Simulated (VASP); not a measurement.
H4CO, 36 atoms in the cell. The cell holds a disordered packing, 36 atoms: a = 7.380 Å, b = 7.380 Å, c = 7.380 Å, α = 90.00°, β = 90.00°, γ = 90.00°. 

- Program: VASP 6.6.1
- Task: single point
- Functional: r2SCAN
- Potentials or basis: VASP PAW PBE potentials, release 64 (C, O, H)
- Cutoff: 580 eV
- k mesh: 1 × 1 × 1
- Occupations: fermi-dirac, width 0.02 eV
- Spin: no spin polarisation
- Dipole correction: no
- Further INCAR settings: LREAL = Auto; ALGO = Normal; EDIFF = 1e-06; NBANDS = 66

Potentials or basis: VASP PAW PBE potentials, release 64 (C, O, H).

Launch:

```console
$ cat potpaw_PBE.64/C/POTCAR potpaw_PBE.64/O/POTCAR potpaw_PBE.64/H/POTCAR > POTCAR
$ cp INCAR.step1 INCAR
$ mpirun -np 1 vasp_gam > vasp.out
$ cp INCAR.step2 INCAR
$ mpirun -np 1 vasp_gam > vasp.out
```

Hardware: 1 thread of Intel Xeon 8481C, on a shared host.

Problem. How long does it take, and how much memory?

Solution. Wall time 4.8 min on 1 thread of Intel Xeon 8481C (shared host), peak memory 0.53 GiB. Counts: k points 1.
